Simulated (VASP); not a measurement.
# Nb (Fm-3m) in VASP: further runs

Nb is run at these levels: PBE0; tasks: single point.

Everything below comes from runs of VASP 6.6.1. Logs are shortened: lines on timing, memory, paths and dates and some standing lists are left out, and cuts for length are marked.

### Step 1. The cell of the first run

The structure is cubic, space group Fm-3m (No. 225). The conventional cell has a = 4.173 Å, b = 4.173 Å, c = 4.173 Å, α = 90.00°, β = 90.00°, γ = 90.00°. Within 3.9 Å of Nb (site symmetry m-3m) lie 12 Nb at 2.95 Å.

This isn't the form of Nb at room conditions, which is bcc.

### Step 2. Single point, PBE0

Contents of POSCAR:

```
Nb
1.0
    0.0000000000      2.0864154149      2.0864154149
    2.0864154149      0.0000000000      2.0864154149
    2.0864154149      2.0864154149      0.0000000000
Nb
1
Direct
    0.0000000000      0.0000000000      0.0000000000
```

Contents of INCAR.step1:

```
SYSTEM = Nb
PREC     = Accurate       ! precision mode
ENCUT    = 520            ! plane-wave cutoff, eV
EDIFF    = 1E-5           ! SCF threshold, eV
ISMEAR   = -1             ! smearing method
SIGMA    = 0.05           ! smearing width, eV
LREAL    = .False.        ! projectors in reciprocal space
LASPH    = .True.         ! aspherical terms in the spheres
NELM     = 100            ! most SCF steps
ALGO     = Normal         ! electronic algorithm
ISIF     = 2              ! what is computed and relaxed
LWAVE    = .True.         ! write WAVECAR
LCHARG   = .False.        ! write CHGCAR
NBANDS   = 12             ! bands
GGA      = PE             ! functional
```

Contents of INCAR.step2:

```
SYSTEM = Nb
PREC     = Accurate       ! precision mode
ENCUT    = 520            ! plane-wave cutoff, eV
EDIFF    = 1E-7           ! SCF threshold, eV
ISMEAR   = -1             ! smearing method
SIGMA    = 0.05           ! smearing width, eV
LREAL    = .False.        ! projectors in reciprocal space
LASPH    = .True.         ! aspherical terms in the spheres
NELM     = 100            ! most SCF steps
ALGO     = Normal         ! electronic algorithm
ISIF     = 2              ! what is computed and relaxed
LWAVE    = .False.        ! write WAVECAR
LCHARG   = .False.        ! write CHGCAR
GGA      = PE             ! functional
LHFCALC  = .True.         ! exact exchange
AEXX     = 0.25           ! exact-exchange fraction
PRECFOCK = Normal       
NBANDS   = 12             ! bands
ISTART   = 1
```

Contents of KPOINTS:

```
regular mesh
0
Gamma
  6 6 6
  0 0 0
```

Potentials or basis: VASP PAW PBE potentials, release 64 (Nb_sv).

Command:

```sh
> cat potpaw_PBE.64/Nb_sv/POTCAR > POTCAR
> cp INCAR.step1 INCAR
> mpirun -np 1 vasp_std > vasp.out
> cp INCAR.step2 INCAR
> mpirun -np 1 vasp_std > vasp.out
```

OUTCAR:

```text
SYSTEM = Nb
   PREC = Accurate
   ENCUT = 520
   EDIFF = 1E-7
   ISMEAR = -1
   LREAL = .False.
   LASPH = .True.
   NELM = 100
   ISIF = 2
   GGA = PE
   LHFCALC = .True.
   AEXX = 0.25
   PRECFOCK = Normal
   ISTART = 1

 ion  position               nearest neighbor table
   1  0.000  0.000  0.000-

  LATTYP: Found a face centered cubic cell.
 ALAT       =     4.1728308298

  Lattice vectors:

 A1 = (   0.0000000000,   2.0864154149,   2.0864154149)
 A2 = (   2.0864154149,   0.0000000000,   2.0864154149)
 A3 = (   2.0864154149,   2.0864154149,   0.0000000000)

Analysis of symmetry for initial positions (statically):
=====================================================================
 Subroutine PRICEL returns:
 Original cell was already a primitive cell.

 Routine SETGRP: Setting up the symmetry group for a
 face centered cubic supercell.

 Subroutine GETGRP returns: Found 48 space group operations
 (whereof 48 operations were pure point group operations)
 out of a pool of 48 trial point group operations.

The static configuration has the point symmetry O_h .

Analysis of symmetry for dynamics (positions and initial velocities):
=====================================================================
 Subroutine PRICEL returns:
 Original cell was already a primitive cell.

 Routine SETGRP: Setting up the symmetry group for a
 face centered cubic supercell.

 Subroutine GETGRP returns: Found 48 space group operations
 (whereof 48 operations were pure point group operations)
 out of a pool of 48 trial point group operations.

The dynamic configuration has the point symmetry O_h .

 Subroutine INISYM returns: Found 48 space group operations
 (whereof 48 operations are pure point group operations),
 and found     1 'primitive' translations

----------------------------------------------------------------------------------------

                                     Primitive cell

  volume of cell :      18.1649

  direct lattice vectors                    reciprocal lattice vectors
     0.000000000  2.086415415  2.086415415    -0.239645469  0.239645469  0.239645469
     2.086415415  0.000000000  2.086415415     0.239645469 -0.239645469  0.239645469
     2.086415415  2.086415415  0.000000000     0.239645469  0.239645469 -0.239645469

  length of vectors
     2.950636976  2.950636976  2.950636976     0.415078128  0.415078128  0.415078128

  position of ions in fractional coordinates (direct lattice)
     0.000000000  0.000000000  0.000000000

  ion indices of the primitive-cell ions
   primitive index   ion index
                 1           1

----------------------------------------------------------------------------------------

 KPOINTS: regular mesh

Automatic generation of k-mesh.
 Grid dimensions read from file:
 generate k-points for:    6    6    6

 Generating k-lattice:

  Cartesian coordinates                     Fractional coordinates (reciprocal lattice)
    -0.039940911  0.039940911  0.039940911     0.166666667  0.000000000  0.000000000
     0.039940911 -0.039940911  0.039940911     0.000000000  0.166666667  0.000000000
     0.039940911  0.039940911 -0.039940911     0.000000000  0.000000000  0.166666667

  Length of vectors
     0.069179688  0.069179688  0.069179688

  Shift w.r.t. Gamma in fractional coordinates (k-lattice)
     0.000000000  0.000000000  0.000000000

 Subroutine IBZKPT returns following result:
 ===========================================

 Found     16 irreducible k-points:

 Following reciprocal coordinates:
            Coordinates               Weight
  0.000000  0.000000  0.000000      1.000000
  0.166667  0.000000  0.000000      8.000000
  0.333333  0.000000  0.000000      8.000000
  0.500000  0.000000  0.000000      4.000000
  0.166667  0.166667  0.000000      6.000000
  0.333333  0.166667  0.000000     24.000000
[... 8 lines left out ...]
 -0.333333  0.333333  0.166667     24.000000
 -0.333333  0.500000  0.166667     12.000000
   k-points           NKPTS =     16   k-points in BZ     NKDIM =    216   number of bands    NBANDS=     12
   number of dos      NEDOS =    301   number of ions     NIONS =      1
   total plane-waves  NPLWV =  13824
   dimension x,y,z NGX =    24 NGY =   24 NGZ =   24
   dimension x,y,z NGXF=    48 NGYF=   48 NGZF=   48
   ions per type =               1
   NGX,Y,Z   is equivalent  to a cutoff of  13.52, 13.52, 13.52 a.u.
   NGXF,Y,Z  is equivalent  to a cutoff of  27.04, 27.04, 27.04 a.u.
 SYSTEM =  Nb
   PREC   = accura    normal or accurate (medium, high low for compatibility)
   ISTART =      1    job   : 0-new  1-cont  2-samecut
   ICHARG =      0    charge: 1-file 2-atom 10-const
   ISPIN  =      1    spin polarized calculation?
   LNONCOLLINEAR =      F non collinear calculations
   LSORBIT =      F    spin-orbit coupling
   LASPH  =      T    aspherical Exc in radial PAW
   ENCUT  =  520.0 eV  38.22 Ry    6.18 a.u.   5.49  5.49  5.49*2*pi/ulx,y,z
   NELM   =    100;   NELMIN=  2; NELMDL=  0     # of ELM steps
   EDIFF  = 0.1E-06   stopping-criterion for ELM
   LREAL  =      F    real-space projection
   EDIFFG = 0.1E-05   stopping-criterion for IOM
   NSW    =      0    number of steps for IOM
   IBRION =     -1    ionic relax: 0-MD 1-quasi-New 2-CG
   NFREE  =      0    steps in history (QN), initial steepest desc. (CG)
   ISIF   =      2    stress and relaxation
   ISYM   =      3    0-nonsym 1-usesym 2-fastsym
   POTIM  = 0.5000    time-step for ionic-motion
   TEBEG  =    0.0;   TEEND  =   0.0 temperature during run
   PSTRESS=    0.0 pullay stress
   NELECT =      13.0000    total number of electrons
   NUPDOWN=      -1.0000    fix difference up-down
   EMIN   =  10.00;   EMAX   =-10.00  energy-range for DOS
   EFERMI =   0.00;   METHOD = LEGACY
   ISMEAR =    -1;   SIGMA  =   0.05  broadening in eV -4-tet -1-fermi 0-gaus
   EFERMI_NEDOS =   21; number of points for ismear=-14 and -15
   IALGO  =     38    algorithm
   IMIX   =      1    mixing-type and parameters
     AMIX     =   0.40;   BMIX     =  1.00
     AMIX_MAG =   1.60;   BMIX_MAG =  1.00
  volume/ion in A,a.u.               =      18.16       122.58
  Fermi-wavevector in a.u.,A,eV,Ry     =   1.464351  2.767222 29.175294  2.144324
  Thomas-Fermi vector in A             =   2.580337
   LORBIT       =      0    0 simple, 1 ext, 2 COOP (PROOUT), +10 PAW based schemes
   GGA     = PE    functional components
   LHFCALC =     T    Hartree Fock is set to
   PRECFOCK=normal    Normal, Fast or Accurate (Low or Medium for compatibility)
   ENCUT4O =  -1.0   cutoff for four orbital integrals eV
   NKREDX  =     1    reduce k-point grid by
   NKREDY  =     1    reduce k-point grid by
   NKREDZ  =     1    reduce k-point grid by
   AEXX    =    0.2500 exact exchange contribution
   HFSCREEN=    0.0000 screening length (either q_TF or 0.3 A-1)
   HFSCREENC=   0.0000 screening length for correlation (either q_TF or 0.3 A-1)
   ENCUTFOCK=  -1.0 apply spherical cutoff to Coloumb kernel
   IVDW    =     0    specifies the selected vdW correction
   LEPSILON=     F    determine dielectric tensor
   LRPA    =     F    only Hartree local field effects (RPA)
 non-spin polarized calculation
  energy-cutoff  :      520.00
  volume of cell :       18.16
 maximum number of plane-waves:       531
 NGX is ok and might be reduce to    24

 number of electron      13.0000000 magnetization

 Free energy of the ion-electron system (eV)
  ---------------------------------------------------
  ext. energy  EPLUGINS =         0.00000000
  ---------------------------------------------------
  free energy    TOTEN  =       -12.61538429 eV

  energy without entropy =      -12.60944625  energy(sigma->0) =      -12.61241527

 E-fermi :  11.5065     XC(G=0):  -9.8002

 val. band max:       11.2073622338   @ k =   0.3333   0.1667   0.0000
 cond. band min:      11.5725346662   @ k =   0.5000   0.1667   0.0000
 fundamental gap:      0.3651724324
 Fermi energy:        11.5064717481

 k-point     1 :       0.0000    0.0000    0.0000
  band No.  band energies     occupation
      1     -47.8119      2.00000
      2     -21.6227      2.00000
      3     -21.6227      2.00000
      4     -21.6227      2.00000
      5       3.5184      2.00000
      6      12.0370      0.00005
      7      12.0370      0.00005
      8      12.0370      0.00005
      9      15.3420      0.00000
     10      15.3420      0.00000
     11      24.1870      0.00000
     12      29.5438      0.00000

 k-point     2 :       0.1667    0.0000    0.0000
  band No.  band energies     occupation
      1     -47.7509      2.00000
      2     -22.0149      2.00000
      3     -21.6666      2.00000
      4     -21.6666      2.00000
      5       4.6376      2.00000
      6      10.4890      2.00000
      7      12.4633      0.00000
      8      12.4633      0.00000
      9      15.0091      0.00000
     10      15.0091      0.00000
     11      25.8921      0.00000
     12      27.1994      0.00000

 k-point     3 :       0.3333    0.0000    0.0000
  band No.  band energies     occupation
      1     -47.6265      2.00000
      2     -22.7579      2.00000
      3     -21.7544      2.00000
      4     -21.7544      2.00000
      5       6.2129      2.00000
      6      10.5603      2.00000
      7      12.2399      0.00000
      8      12.2399      0.00000
      9      16.0843      0.00000
     10      16.0843      0.00000
     11      23.8508      0.00000
     12      27.5358      0.00000
[... 166 lines left out ...]
 k-point    15 :      -0.3333    0.3333    0.1667
  band No.  band energies     occupation
      1     -47.5022      2.00000
      2     -22.7633      2.00000
      3     -22.3851      2.00000
      4     -22.0097      2.00000
      5       8.3231      2.00000
      6       8.5836      2.00000
      7      10.1136      2.00000
      8      14.0867      0.00000
      9      16.9652      0.00000
     10      21.4388      0.00000
     11      22.4123      0.00000
     12      27.1809      0.00000

 k-point    16 :      -0.3333    0.5000    0.1667
  band No.  band energies     occupation
      1     -47.4822      2.00000
      2     -22.7882      2.00000
      3     -22.3476      2.00000
      4     -22.1476      2.00000
      5       7.1792      2.00000
      6       8.0390      2.00000
      7      12.0399      0.00005
      8      15.1046      0.00000
      9      17.9804      0.00000
     10      21.4566      0.00000
     11      23.8508      0.00000
     12      23.9981      0.00000

------------------------ aborting loop because EDIFF is reached ----------------------------------------

  FORCE on cell =-STRESS in cart. coord.  units (eV):
  Direction    XX          YY          ZZ          XY          YZ          ZX
  --------------------------------------------------------------------------------------
  -------------------------------------------------------------------------------------
  Total        0.2529707      0.2529707      0.2529707     -0.0000000      0.0000000      0.0000000
  in kB       22.3125101     22.3125101     22.3125101     -0.0000000      0.0000000      0.0000000
  external PRESSURE =      22.3125101 kB  Pullay stress =       0.0000000 kB

 VOLUME and BASIS-vectors are now :
 -----------------------------------------------------------------------------
  energy-cutoff  :      520.00
  volume of cell :       18.16
      direct lattice vectors                 reciprocal lattice vectors
     0.000000000  2.086415415  2.086415415    -0.239645469  0.239645469  0.239645469
     2.086415415  0.000000000  2.086415415     0.239645469 -0.239645469  0.239645469
     2.086415415  2.086415415  0.000000000     0.239645469  0.239645469 -0.239645469

 POSITION                                       TOTAL-FORCE (eV/Angst)
 -----------------------------------------------------------------------------------
      0.00000      0.00000      0.00000        -0.000000     -0.000000     -0.000000
 -----------------------------------------------------------------------------------
    total drift:                                0.000000      0.000000      0.000000

  FREE ENERGIE OF THE ION-ELECTRON SYSTEM (eV)
  ---------------------------------------------------
  free  energy   TOTEN  =       -12.6153842872 eV

  energy  without entropy=      -12.6094462460  energy(sigma->0) =      -12.61241527
```

Run time: 35 min. Hardware: 1 thread of Intel Xeon Platinum 8259CL at 2.50GHz (Skylake/Cascade Lake), shared host; peak memory 0.16 GiB.

What came out:

* Free energy: -12.6154 eV
* Pressure: 2.2 GPa
* Band gap on the k mesh: zero (an odd number of electrons rules out a gap without spin polarisation)

Caveat: the k points lie up to 0.43 Å⁻¹ apart, too coarse for converged energies and pressures of a metal; the PAW data sets were made with another functional, which shifts forces and pressure a little.

### Step 3. Single point, PBE0

This run uses another cell than the first one, of 18.54 Å³/atom.

Contents of POSCAR:

```
Nb
1.0
    0.0000000000      2.1008049414      2.1008049414
    2.1008049414      0.0000000000      2.1008049414
    2.1008049414      2.1008049414      0.0000000000
Nb
1
Direct
    0.0000000000      0.0000000000      0.0000000000
```

Contents of INCAR.step1:

```
PREC     = Accurate       # precision mode
ENCUT    = 520            # plane-wave cutoff, eV
EDIFF    = 1E-5           # SCF threshold, eV
ISMEAR   = -1             # smearing method
SIGMA    = 0.05           # smearing width, eV
LREAL    = False          # projectors in reciprocal space
LASPH    = True           # aspherical terms in the spheres
NELM     = 80             # most SCF steps
ALGO     = Normal         # electronic algorithm
ISIF     = 2              # what is computed and relaxed
LWAVE    = True           # write WAVECAR
LCHARG   = False          # write CHGCAR
GGA      = PE             # functional
NBANDS   = 12             # bands
```

Contents of INCAR.step2:

```
PREC     = Accurate       # precision mode
ENCUT    = 520            # plane-wave cutoff, eV
EDIFF    = 1E-6           # SCF threshold, eV
ISMEAR   = -1             # smearing method
SIGMA    = 0.05           # smearing width, eV
LREAL    = False          # projectors in reciprocal space
LASPH    = True           # aspherical terms in the spheres
NELM     = 80             # most SCF steps
ALGO     = Normal         # electronic algorithm
ISIF     = 2              # what is computed and relaxed
LWAVE    = False          # write WAVECAR
LCHARG   = False          # write CHGCAR
GGA      = PE             # functional
LHFCALC  = True           # exact exchange
AEXX     = 0.25           # exact-exchange fraction
PRECFOCK = Normal       
ISTART   = 1            
NBANDS   = 12             # bands
```

Contents of KPOINTS:

```
regular mesh
0
Gamma
  6 6 6
```

Potentials or basis: VASP PAW PBE potentials, release 64 (Nb_sv).

Command:

```sh
> cat potpaw_PBE.64/Nb_sv/POTCAR > POTCAR
> cp INCAR.step1 INCAR
> mpirun -np 1 vasp_std > vasp.out
> cp INCAR.step2 INCAR
> mpirun -np 1 vasp_std > vasp.out
```

Run time: 20 min. Hardware: 1 thread of Intel Xeon Platinum 8259CL at 2.50GHz (Skylake/Cascade Lake), shared host; peak memory 0.15 GiB.

Results (log left out):

- Free energy: -12.6161 eV
- Pressure: -1.8 GPa
- Band gap on the k mesh: zero (an odd number of electrons rules out a gap without spin polarisation)

Levels at points of the mesh, in eV from the Fermi level:
| k point | band 4 | band 5 | band 6 | band 7 | band 8 | band 9 |
| --- | --- | --- | --- | --- | --- | --- |
| (0.00, 0.00, 0.00) | -33.17 | -7.91 | 0.56 | 0.56 | 0.56 | 3.79 |
| (0.50, 0.00, 0.00) | -33.34 | -5.15 | 0.41 | 0.41 | 1.29 | 5.77 |
| (0.50, 0.50, 0.00) | -33.64 | -5.31 | -4.58 | 4.08 | 5.92 | 6.35 |

Caveat: the k points lie up to 0.43 Å⁻¹ apart, too coarse for converged energies and pressures of a metal; the PAW data sets were made with another functional, which shifts forces and pressure a little.

The gap in the log of VASP goes by the Fermi energy; the results here count the filled bands.